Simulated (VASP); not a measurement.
A run of VASP 6.6.1 is set up as follows.

The input INCAR:

```
SYSTEM = Sn5GeSe6
  PREC = Accurate
  ENCUT = 500
  EDIFF = 1E-6
  ISMEAR = 0
  SIGMA = 0.02
  LREAL = .FALSE.
  LASPH = .TRUE.
  NELM = 120
  ALGO = Normal
  ISIF = 2
  LWAVE = .FALSE.
  LCHARG = .FALSE.
  GGA = PE
  NBANDS = 72
  GGA_COMPAT = .FALSE.
```

KPOINTS

```
regular mesh
0
G
  8 8 2
  0 0 0
```

File POSCAR:

```
Sn5GeSe6
1.0
    4.2453065523      0.0000000000      0.0000000000
    0.0000000000      4.2453065523      0.0000000000
    0.0000000000      0.0000000000     17.9996357893
Sn Ge Se
5 1 6
Direct
    0.0000000000      0.0000000000      0.8314788976
    0.5000000000      0.5000000000      0.0000000000
    0.0000000000      0.0000000000      0.1685211024
    0.5000000000      0.5000000000      0.3375566167
    0.5000000000      0.5000000000      0.6624433833
    0.0000000000      0.0000000000      0.5000000000
    0.0000000000      0.0000000000      0.0000000000
    0.5000000000      0.5000000000      0.1673889396
    0.0000000000      0.0000000000      0.3412954414
    0.5000000000      0.5000000000      0.5000000000
    0.0000000000      0.0000000000      0.6587045586
    0.5000000000      0.5000000000      0.8326110604
```

Potentials or basis: VASP PAW PBE potentials, release 64 (Sn_d, Ge_d, Se).

Run with:

```sh
$ cat potpaw_PBE.64/Sn_d/POTCAR potpaw_PBE.64/Ge_d/POTCAR potpaw_PBE.64/Se/POTCAR > POTCAR
$ mpirun -np 1 vasp_std > vasp.out
```

(1) Predict the largest force.

(2) Predict the pressure.

(3) What does it give for the band gap on the k mesh?

## Answers

(1) 0.006 eV/Å.

(2) 0.0 GPa.

(3) 0.27 eV.

Caveat: spin-orbit coupling is left out, which moves the levels of the heavy elements.

The PBE single point behind this (12 atoms in its input) took 25 min (wall time) on one MPI rank of virtual AMD Turin. The host was shared with other jobs.
